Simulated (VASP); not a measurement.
# FePt (P4/mmm) in VASP: single point with PBEsol

Aim: the single point of FePt with PBEsol.

All numbers are computed with VASP 6.6.1; they aren't measurements. Logs are shortened: lines on timing, memory, paths and dates and some standing lists are left out, and cuts for length are marked.

## Step 1: The cell of the first run

The structure is tetragonal, space group P4/mmm (No. 123). Conventional cell: a = 2.939 Å, b = 2.939 Å, c = 3.404 Å, α = 90.00°, β = 90.00°, γ = 90.00°. Fe (site symmetry 4/mmm) has 8 Pt at 2.69 Å and 6 Fe at 2.94 to 3.40 Å within 3.5 Å. Within 3.5 Å of Pt (site symmetry 4/mmm) lie 8 Fe at 2.69 Å and 6 Pt at 2.94 to 3.40 Å.

## Step 2: Single point, PBEsol, collinear spin, ferromagnetic start (strain +0.080 along x and y, -0.080 along z)

The input, INCAR:

```
ALGO = Normal
EDIFF = 1E-6
ENCUT = 520
GGA = PS
ISIF = 2
ISMEAR = 0
ISPIN = 2
LASPH = T
LCHARG = T
LELF = T
LMAXMIX = 4
LORBIT = 11
LREAL = F
LVHAR = T
LWAVE = F
MAGMOM = 3.25 0.45
NBANDS = 20
NELM = 150
PREC = Accurate
SIGMA = 0.15
```

The input, KPOINTS:

```
k-points
0
Gamma
  18 18 14
```

The input, POSCAR:

```
FePt
1.0
    2.9393863209      0.0000000000      0.0000000000
    0.0000000000      2.9393863209      0.0000000000
    0.0000000000      0.0000000000      3.4040000000
Fe Pt
1 1
Direct
    0.5000000000      0.5000000000      0.5000000000
    0.0000000000      0.0000000000      0.0000000000
```

Potentials or basis: VASP PAW PBE potentials, release 64 (Fe, Pt).

The run is started by

```bash
$ cat potpaw_PBE.64/Fe/POTCAR potpaw_PBE.64/Pt/POTCAR > POTCAR
$ mpirun -np 1 vasp_std > vasp.out
```

OUTCAR:

```text
EDIFF = 1E-6
   ENCUT = 520
   GGA = PS
   ISIF = 2
   ISMEAR = 0
   ISPIN = 2
   LASPH = T
   LORBIT = 11
   LREAL = F
   NELM = 150
   PREC = Accurate

 ion  position               nearest neighbor table
   1  0.500  0.500  0.500-   2 2.69   2 2.69   2 2.69   2 2.69   2 2.69   2 2.69   2 2.69   2 2.69

   2  0.000  0.000  0.000-   1 2.69   1 2.69   1 2.69   1 2.69   1 2.69   1 2.69   1 2.69   1 2.69

  LATTYP: Found a simple tetragonal cell.
 ALAT       =     2.9393863209
 C/A-ratio  =     1.1580648572

  Lattice vectors:

 A1 = (   2.9393863209,   0.0000000000,   0.0000000000)
 A2 = (   0.0000000000,   2.9393863209,   0.0000000000)
 A3 = (   0.0000000000,   0.0000000000,   3.4040000000)

Analysis of symmetry for initial positions (statically):
=====================================================================
 Subroutine PRICEL returns:
 Original cell was already a primitive cell.

 Routine SETGRP: Setting up the symmetry group for a
 simple tetragonal supercell.

 Subroutine GETGRP returns: Found 16 space group operations
 (whereof 16 operations were pure point group operations)
 out of a pool of 16 trial point group operations.

The static configuration has the point symmetry D_4h.

Analysis of symmetry for dynamics (positions and initial velocities):
=====================================================================
 Subroutine PRICEL returns:
 Original cell was already a primitive cell.

 Routine SETGRP: Setting up the symmetry group for a
 simple tetragonal supercell.

 Subroutine GETGRP returns: Found 16 space group operations
 (whereof 16 operations were pure point group operations)
 out of a pool of 16 trial point group operations.

The dynamic configuration has the point symmetry D_4h.

Analysis of structural, dynamic, and magnetic symmetry:
=====================================================================
 Subroutine PRICEL returns:
 Original cell was already a primitive cell.

 Routine SETGRP: Setting up the symmetry group for a
 simple tetragonal supercell.

 Subroutine GETGRP returns: Found 16 space group operations
 (whereof 16 operations were pure point group operations)
 out of a pool of 16 trial point group operations.

The overall configuration has the point symmetry D_4h.

 Subroutine INISYM returns: Found 16 space group operations
 (whereof 16 operations are pure point group operations),
 and found     1 'primitive' translations

----------------------------------------------------------------------------------------

                                     Primitive cell

  volume of cell :      29.4105

  direct lattice vectors                    reciprocal lattice vectors
     2.939386321  0.000000000  0.000000000     0.340207067  0.000000000  0.000000000
     0.000000000  2.939386321  0.000000000     0.000000000  0.340207067  0.000000000
     0.000000000  0.000000000  3.404000000     0.000000000  0.000000000  0.293772033

  length of vectors
     2.939386321  2.939386321  3.404000000     0.340207067  0.340207067  0.293772033

  position of ions in fractional coordinates (direct lattice)
     0.500000000  0.500000000  0.500000000
     0.000000000  0.000000000  0.000000000

  ion indices of the primitive-cell ions
   primitive index   ion index
                 1           1
                 2           2

----------------------------------------------------------------------------------------

 KPOINTS: k-points

Automatic generation of k-mesh.
 Grid dimensions read from file:
 generate k-points for:   18   18   14

 Generating k-lattice:

  Cartesian coordinates                     Fractional coordinates (reciprocal lattice)
     0.018900393  0.000000000  0.000000000     0.055555556  0.000000000  0.000000000
     0.000000000  0.018900393  0.000000000     0.000000000  0.055555556  0.000000000
     0.000000000  0.000000000  0.020983717     0.000000000  0.000000000  0.071428571

  Length of vectors
     0.018900393  0.018900393  0.020983717

  Shift w.r.t. Gamma in fractional coordinates (k-lattice)
     0.000000000  0.000000000  0.000000000

 Subroutine IBZKPT returns following result:
 ===========================================

 Found    440 irreducible k-points:

 Following reciprocal coordinates:
            Coordinates               Weight
  0.000000  0.000000  0.000000      1.000000
  0.055556  0.000000  0.000000      4.000000
  0.111111  0.000000  0.000000      4.000000
  0.166667  0.000000  0.000000      4.000000
  0.222222  0.000000  0.000000      4.000000
  0.277778  0.000000  0.000000      4.000000
[... 16 lines left out ...]
  0.277778  0.111111  0.000000      8.000000
  0.333333  0.111111  0.000000      8.000000
 [... further k-points ...]
   k-points           NKPTS =    440   k-points in BZ     NKDIM =    440   number of bands    NBANDS=     20
   number of dos      NEDOS =    301   number of ions     NIONS =      2
   total plane-waves  NPLWV =  16128
   dimension x,y,z NGX =    24 NGY =   24 NGZ =   28
   dimension x,y,z NGXF=    48 NGYF=   48 NGZF=   56
   ions per type =               1   1
   NGX,Y,Z   is equivalent  to a cutoff of  13.57, 13.57, 13.67 a.u.
   NGXF,Y,Z  is equivalent  to a cutoff of  27.15, 27.15, 27.35 a.u.
 SYSTEM =  unknown system
   PREC   = accura    normal or accurate (medium, high low for compatibility)
   ISTART =      0    job   : 0-new  1-cont  2-samecut
   ICHARG =      2    charge: 1-file 2-atom 10-const
   ISPIN  =      2    spin polarized calculation?
   LNONCOLLINEAR =      F non collinear calculations
   LSORBIT =      F    spin-orbit coupling
   LASPH  =      T    aspherical Exc in radial PAW
   ENCUT  =  520.0 eV  38.22 Ry    6.18 a.u.   5.47  5.47  6.33*2*pi/ulx,y,z
   NELM   =    150;   NELMIN=  2; NELMDL= -5     # of ELM steps
   EDIFF  = 0.1E-05   stopping-criterion for ELM
   LREAL  =      F    real-space projection
   EDIFFG = 0.1E-04   stopping-criterion for IOM
   NSW    =      0    number of steps for IOM
   IBRION =     -1    ionic relax: 0-MD 1-quasi-New 2-CG
   NFREE  =      0    steps in history (QN), initial steepest desc. (CG)
   ISIF   =      2    stress and relaxation
   ISYM   =      2    0-nonsym 1-usesym 2-fastsym
   POTIM  = 0.5000    time-step for ionic-motion
   TEBEG  =    0.0;   TEEND  =   0.0 temperature during run
   PSTRESS=    0.0 pullay stress
   NELECT =      18.0000    total number of electrons
   NUPDOWN=      -1.0000    fix difference up-down
   EMIN   =  10.00;   EMAX   =-10.00  energy-range for DOS
   EFERMI =   0.00;   METHOD = LEGACY
   ISMEAR =     0;   SIGMA  =   0.15  broadening in eV -4-tet -1-fermi 0-gaus
   EFERMI_NEDOS =   21; number of points for ismear=-14 and -15
   IALGO  =     38    algorithm
   IMIX   =      4    mixing-type and parameters
     AMIX     =   0.40;   BMIX     =  1.00
     AMIX_MAG =   1.60;   BMIX_MAG =  1.00
  volume/ion in A,a.u.               =      14.71        99.24
  Fermi-wavevector in a.u.,A,eV,Ry     =   1.389946  2.626618 26.285787  1.931951
  Thomas-Fermi vector in A             =   2.513928
   LORBIT       =     11    0 simple, 1 ext, 2 COOP (PROOUT), +10 PAW based schemes
   GGA     = PS    functional components
   LHFCALC =     F    Hartree Fock is set to
   AEXX    =    0.0000 exact exchange contribution
   IVDW    =     0    specifies the selected vdW correction
   LEPSILON=     F    determine dielectric tensor
   LRPA    =     F    only Hartree local field effects (RPA)
 spin polarized calculation
 Gauss-broadening in eV      SIGMA  =   0.15
  energy-cutoff  :      520.00
  volume of cell :       29.41
 maximum number of plane-waves:       817
 NGX is ok and might be reduce to    24

 number of electron      17.9999998 magnetization       3.5383079

 Free energy of the ion-electron system (eV)
  ---------------------------------------------------
  ext. energy  EPLUGINS =         0.00000000
  ---------------------------------------------------
  free energy    TOTEN  =       -15.96597432 eV

  energy without entropy =      -15.93665791  energy(sigma->0) =      -15.95131611

 E-fermi :   7.8827     XC(G=0): -12.8450

 val. band max:        7.8823940878   @ k =   0.4444   0.2778   0.2143
 cond. band min:       7.8841535884   @ k =   0.2222   0.2222   0.2857
 fundamental gap:      0.0017595006
 Fermi energy:         7.8826586297

 spin component 1

 k-point     1 :       0.0000    0.0000    0.0000
  band No.  band energies     occupation
      1      -1.4810      1.00000
      2       1.8839      1.00000
      3       1.9898      1.00000
      4       4.2001      1.00000
      5       4.2001      1.00000
      6       4.9009      1.00000
[... 12 lines left out ...]
     19      27.7104      0.00000
     20      27.7104      0.00000
[... 507 lines left out ...]
 k-point    24 :       0.3333    0.1111    0.0000
  band No.  band energies     occupation
      1       0.8042      1.00000
      2       2.8984      1.00000
      3       3.1013      1.00000
      4       3.7050      1.00000
      5       4.4943      1.00000
      6       4.6906      1.00000
[... 12 lines left out ...]
     19      27.1702      0.00000
     20      29.4632      0.00000

 [... further k-points ...]

 spin component 2

 k-point     1 :       0.0000    0.0000    0.0000
  band No.  band energies     occupation
      1      -1.2429      1.00000
      2       2.5871      1.00000
      3       2.6121      1.00000
      4       5.3301      1.00000
      5       5.3301      1.00000
      6       6.1742      1.00000
[... 12 lines left out ...]
     19      27.7975      0.00000
     20      27.7975      0.00000
[... 507 lines left out ...]
 k-point    24 :       0.3333    0.1111    0.0000
  band No.  band energies     occupation
      1       1.0502      1.00000
      2       3.5095      1.00000
      3       3.7932      1.00000
      4       4.3922      1.00000
      5       5.2963      1.00000
      6       5.5063      1.00000
[... 12 lines left out ...]
     19      27.5653      0.00000
     20      29.7843      0.00000

 [... further k-points ...]

------------------------ aborting loop because EDIFF is reached ----------------------------------------

  FORCE on cell =-STRESS in cart. coord.  units (eV):
  Direction    XX          YY          ZZ          XY          YZ          ZX
  --------------------------------------------------------------------------------------
  -------------------------------------------------------------------------------------
  Total       -3.6185037     -3.6185037     -1.1130500      0.0000000     -0.0000000      0.0000000
  in kB     -197.1227317   -197.1227317    -60.6348586      0.0000000     -0.0000000      0.0000000
  external PRESSURE =    -151.6267740 kB  Pullay stress =       0.0000000 kB

 VOLUME and BASIS-vectors are now :
 -----------------------------------------------------------------------------
  energy-cutoff  :      520.00
  volume of cell :       29.41
      direct lattice vectors                 reciprocal lattice vectors
     2.939386321  0.000000000  0.000000000     0.340207067  0.000000000  0.000000000
     0.000000000  2.939386321  0.000000000     0.000000000  0.340207067  0.000000000
     0.000000000  0.000000000  3.404000000     0.000000000  0.000000000  0.293772033

 POSITION                                       TOTAL-FORCE (eV/Angst)
 -----------------------------------------------------------------------------------
      1.46969      1.46969      1.70200         0.000000      0.000000      0.000000
      0.00000      0.00000      0.00000         0.000000      0.000000      0.000000
 -----------------------------------------------------------------------------------
    total drift:                                0.000000      0.000000     -0.000000

  FREE ENERGIE OF THE ION-ELECTRON SYSTEM (eV)
  ---------------------------------------------------
  free  energy   TOTEN  =       -15.9659743186 eV

  energy  without entropy=      -15.9366579083  energy(sigma->0) =      -15.95131611

 total charge

# of ion       s       p       d       tot
------------------------------------------
    1        0.400   0.422   6.063   6.885
    2        0.668   0.562   8.022   9.252
--------------------------------------------------
tot          1.068   0.984  14.085  16.137

 magnetization (x)

# of ion       s       p       d       tot
------------------------------------------
    1        0.015   0.005   3.064   3.084
    2       -0.026  -0.042   0.480   0.412
--------------------------------------------------
tot         -0.011  -0.037   3.543   3.495
```

Run time: 10 min. Hardware: 1 thread of Intel Xeon 8481C, shared host; peak memory 0.49 GiB.

Results:

```yaml
Free_energy: -15.9660 eV
Pressure: -15.2 GPa
Net_moment: 3.54 μB per cell
Site_moments: Fe +3.08; Pt +0.41 μB
Valence_electrons_inside_the_program's_atomic_spheres: Fe 6.88; Pt 9.25
```

Stress tensor (GPa, compression positive):
```
-19.71   0.00   0.00
  0.00 -19.71   0.00
  0.00   0.00  -6.06
```

Caveat: the cell differs from its parent crystal (strain +0.080 along x and y, -0.080 along z); the stress differs along the axes, from -20 to -6 GPa; the PAW data sets were made with another functional, which shifts forces and pressure a little; spin-orbit coupling is left out, which moves the levels of the heavy elements.
